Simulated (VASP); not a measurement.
# ZrSi4 (C2/m) in VASP: single point with PBE

Aim: the single point of ZrSi4 with PBE.

All numbers are computed with VASP 6.6.1; they aren't measurements. Logs are shortened: lines on timing, memory, paths and dates and some standing lists are left out, and cuts for length are marked.

### 1 The cell of the first run

The structure is monoclinic, space group C2/m (No. 12). The conventional cell has a = 9.946 Å, b = 4.289 Å, c = 8.323 Å, α = 90.00°, β = 116.00°, γ = 90.00°. Si (site symmetry m) has 5 Si at 2.40 to 2.59 Å and 5 Zr at 2.92 to 3.28 Å within 3.3 Å. Within 3.2 Å of Si (site symmetry m) lie 10 Si at 2.45 to 3.18 Å and 3 Zr at 2.88 to 2.93 Å. Si (site symmetry m) has 7 Si at 2.45 to 3.07 Å and 4 Zr at 2.94 to 3.05 Å within 3.2 Å. Si (site symmetry m) has 9 Si at 2.48 to 3.18 Å and 4 Zr at 3.15 to 3.31 Å within 3.4 Å. Zr (site symmetry m) has 16 Si at 2.88 to 3.31 Å and 1 Zr at 3.79 Å within 3.8 Å.

### 2 Single point, PBE

File INCAR:

```
SYSTEM = ZrSi4
PREC = Accurate ; ENCUT = 520
EDIFF = 1E-6 ; ISMEAR = -1
SIGMA = 0.1 ; LREAL = .False.
LASPH = .True. ; NELM = 80
ALGO = Normal ; ISIF = 2
LWAVE = .False. ; LCHARG = .False.
GGA = PE ; NBANDS = 39
```

File KPOINTS:

```
Automatic mesh
0
Gamma
  5 5 5
  0 0 0
```

File POSCAR:

```
ZrSi4
1.0
    0.0000000000      4.2894400000      0.0000000000
    4.9732170000     -2.1447200000      0.0000000000
   -1.3245800000      2.1447200000     -7.4808110000
Si Zr
8 2
Direct
    0.4045100000      0.2581400000      0.4491200000
    0.5954900000      0.7418600000      0.5508800000
    0.1514700000      0.2613700000      0.9584300000
    0.8485300000      0.7386300000      0.0415700000
    0.1251300000      0.9291100000      0.6788500000
    0.8748700000      0.0708900000      0.3211500000
    0.5516900000      0.2184700000      0.1150900000
    0.4483100000      0.7815300000      0.8849100000
    0.1816100000      0.6505100000      0.2872900000
    0.8183900000      0.3494900000      0.7127100000
```

Potentials or basis: VASP PAW PBE potentials, release 64 (Si, Zr_sv).

Run with:

```sh
$ cat potpaw_PBE.64/Si/POTCAR potpaw_PBE.64/Zr_sv/POTCAR > POTCAR
$ mpirun -np 1 vasp_std > vasp.out
```

OUTCAR:

```text
SYSTEM = ZrSi4
   PREC = Accurate
   ENCUT = 520
   EDIFF = 1E-6
   ISMEAR = -1
   LREAL = .False.
   LASPH = .True.
   NELM = 80
   ISIF = 2
   GGA = PE

 ion  position               nearest neighbor table
   1  0.405  0.258  0.449-   2 2.40   6 2.47   6 2.47   7 2.51   5 2.59  10 2.92  10 2.92   9 3.06
                             9 3.28   9 3.28
   2  0.595  0.742  0.551-   1 2.40   5 2.47   5 2.47   8 2.51   6 2.59   9 2.92   9 2.92  10 3.06
                            10 3.28  10 3.28
   3  0.151  0.261  0.958-   5 2.45   7 2.48   7 2.48   8 2.74   4 2.78   9 2.88  10 2.93  10 2.93
                             6 3.07
   4  0.849  0.739  0.042-   6 2.45   8 2.48   8 2.48   7 2.74   3 2.78  10 2.88   9 2.93   9 2.93
                             5 3.07
   5  0.125  0.929  0.679-   3 2.45   2 2.47   2 2.47   1 2.59   8 2.83   8 2.83  10 2.94  10 2.97
                            10 2.97   9 3.05   4 3.07
   6  0.875  0.071  0.321-   4 2.45   1 2.47   1 2.47   2 2.59   7 2.83   7 2.83   9 2.94   9 2.97
                             9 2.97  10 3.05   3 3.07
   7  0.552  0.218  0.115-   3 2.48   3 2.48   1 2.51   8 2.54   4 2.74   6 2.83   6 2.83   9 3.15
                             9 3.15  10 3.23   9 3.31
   8  0.448  0.782  0.885-   4 2.48   4 2.48   2 2.51   7 2.54   3 2.74   5 2.83   5 2.83  10 3.15
                            10 3.15   9 3.23  10 3.31
   9  0.182  0.651  0.287-   3 2.88   2 2.92   2 2.92   4 2.93   4 2.93   6 2.94   6 2.97   6 2.97
                             5 3.05   1 3.06   7 3.15   7 3.15   8 3.23   1 3.28   1 3.28   7 3.31
  10  0.818  0.349  0.713-   4 2.88   1 2.92   1 2.92   3 2.93   3 2.93   5 2.94   5 2.97   5 2.97
                             6 3.05   2 3.06   8 3.15   8 3.15   7 3.23   2 3.28   2 3.28   8 3.31

  LATTYP: Found a base centered monoclinic cell.
 ALAT       =     9.9464340000
 B/A-ratio  =     0.4312540555
 C/A-ratio  =     0.8367989547
 COS(beta)  =    -0.4383713105

  Lattice vectors:

 A1 = (  -4.9732170000,  -2.1447200000,   0.0000000000)
 A2 = (  -4.9732170000,   2.1447200000,   0.0000000000)
 A3 = (   3.6486370000,  -0.0000000000,  -7.4808110000)

Analysis of symmetry for initial positions (statically):
=====================================================================
 Subroutine PRICEL returns:
 Original cell was already a primitive cell.

 Routine SETGRP: Setting up the symmetry group for a
 base centered monoclinic supercell.

 Subroutine GETGRP returns: Found  4 space group operations
 (whereof  4 operations were pure point group operations)
 out of a pool of  4 trial point group operations.

The static configuration has the point symmetry C_2h.

Analysis of symmetry for dynamics (positions and initial velocities):
=====================================================================
 Subroutine PRICEL returns:
[... 140 lines left out ...]
   ISMEAR =    -1;   SIGMA  =   0.10  broadening in eV -4-tet -1-fermi 0-gaus
   EFERMI_NEDOS =   21; number of points for ismear=-14 and -15
   IALGO  =     38    algorithm
   IMIX   =      4    mixing-type and parameters
     AMIX     =   0.40;   BMIX     =  1.00
     AMIX_MAG =   1.60;   BMIX_MAG =  1.00
  volume/ion in A,a.u.               =      15.96       107.69
  Fermi-wavevector in a.u.,A,eV,Ry     =   1.154716  2.182097 18.141595  1.333370
  Thomas-Fermi vector in A             =   2.291351
   LORBIT       =      0    0 simple, 1 ext, 2 COOP (PROOUT), +10 PAW based schemes
   GGA     = PE    functional components
   LHFCALC =     F    Hartree Fock is set to
   AEXX    =    0.0000 exact exchange contribution
   IVDW    =     0    specifies the selected vdW correction
   LEPSILON=     F    determine dielectric tensor
   LRPA    =     F    only Hartree local field effects (RPA)
 non-spin polarized calculation
  energy-cutoff  :      520.00
  volume of cell :      159.58
 maximum number of plane-waves:      4319
   NGX = 15   NGY = 21   NGZ = 29

 number of electron      56.0000000 magnetization

 Free energy of the ion-electron system (eV)
  ---------------------------------------------------
  ext. energy  EPLUGINS =         0.00000000
  ---------------------------------------------------
  free energy    TOTEN  =       -59.69416347 eV

  energy without entropy =      -59.51709045  energy(sigma->0) =      -59.60562696

 E-fermi :  10.0747     XC(G=0): -11.2064

 val. band max:       10.0703069738   @ k =  -0.2000   0.0000   0.2000
 cond. band min:      10.0947547114   @ k =  -0.4000  -0.0000   0.2000
 fundamental gap:      0.0244477376
 Fermi energy:        10.0746985041

 k-point     1 :       0.0000    0.0000    0.0000
  band No.  band energies     occupation
      1     -39.2434      2.00000
      2     -39.2402      2.00000
      3     -17.3534      2.00000
      4     -17.3396      2.00000
      5     -17.3364      2.00000
      6     -17.3001      2.00000
[... 997 lines left out ...]
     38      13.0841      0.00000
     39      13.1670      0.00000

 [... further k-points ...]

------------------------ aborting loop because EDIFF is reached ----------------------------------------

  FORCE on cell =-STRESS in cart. coord.  units (eV):
  Direction    XX          YY          ZZ          XY          YZ          ZX
  --------------------------------------------------------------------------------------
  -------------------------------------------------------------------------------------
  Total       -5.5305038     -1.1859022      4.1056091      0.0000000     -0.0000000     -4.2603183
  in kB      -55.5250022    -11.9061888     41.2193836      0.0000000     -0.0000000    -42.7726286
  external PRESSURE =      -8.7372691 kB  Pullay stress =       0.0000000 kB

 VOLUME and BASIS-vectors are now :
 -----------------------------------------------------------------------------
  energy-cutoff  :      520.00
  volume of cell :      159.58
      direct lattice vectors                 reciprocal lattice vectors
     0.000000000  4.289440000  0.000000000     0.100538545  0.233130665  0.049035947
     4.973217000 -2.144720000  0.000000000     0.201077090  0.000000000 -0.035603451
    -1.324580000  2.144720000 -7.480811000     0.000000000  0.000000000 -0.133675346

 POSITION                                       TOTAL-FORCE (eV/Angst)
 -----------------------------------------------------------------------------------
      0.68889      2.14472     -3.35978        -0.461072     -0.000000     -0.008577
      2.95975      2.14472     -4.12103         0.461072      0.000000      0.008577
      0.03033      2.14472     -7.16983        -0.008334      0.000000     -0.312362
      3.61830      2.14472     -0.31098         0.008334      0.000000      0.312362
      3.72147     -0.00000     -5.07835         0.021911      0.000000      0.281132
     -0.07284      4.28944     -2.40246        -0.021911      0.000000     -0.281132
      0.93405      2.14472     -0.86097         0.692969     -0.000000      0.072006
      2.71458      2.14472     -6.61984        -0.692969      0.000000     -0.072006
      2.85459      0.00000     -2.14916        -0.426850      0.000000     -0.238520
      0.79405      4.28944     -5.33165         0.426850     -0.000000      0.238520
 -----------------------------------------------------------------------------------
    total drift:                                0.000000     -0.000000     -0.000000

  FREE ENERGIE OF THE ION-ELECTRON SYSTEM (eV)
  ---------------------------------------------------
  free  energy   TOTEN  =       -59.6941634677 eV

  energy  without entropy=      -59.5170904520  energy(sigma->0) =      -59.60562696
```

stdout:

```text
POSCAR found type information on POSCAR SiZr
 POSCAR found :  2 types and      10 ions
 scaLAPACK will be used
 LDA part: xc-table for (Slater+PW92), standard interpolation
 POSCAR, INCAR and KPOINTS ok, starting setup
 FFT: planning ... GRIDC
 FFT: planning ... GRID_SOFT
 FFT: planning ... GRID
 WAVECAR not read
 entering main loop
```

It took 3.2 min on 1 thread of AMD EPYC 7R13 (Zen 3), shared host; peak memory 0.33 GiB.

What came out:

| Property | Result |
| --- | --- |
| Free energy | -59.6942 eV |
| Pressure | -0.9 GPa |
| Largest force | 0.697 eV/Å |
| Band gap on the k mesh | zero (bands 28 and 29 overlap by 0.89 eV) |

Forces on the atoms (eV/Å):
```
Si  -0.461  0.000 -0.009
Si   0.461  0.000  0.009
Si  -0.008  0.000 -0.312
Si   0.008  0.000  0.312
Si   0.022  0.000  0.281
Si  -0.022  0.000 -0.281
Si   0.693  0.000  0.072
Si  -0.693  0.000 -0.072
Zr  -0.427  0.000 -0.239
Zr   0.427  0.000  0.239
```

Caveat: the stress differs along the axes, from -6 to 4 GPa.

The gap in the log of VASP goes by the Fermi energy; the results here count the filled bands.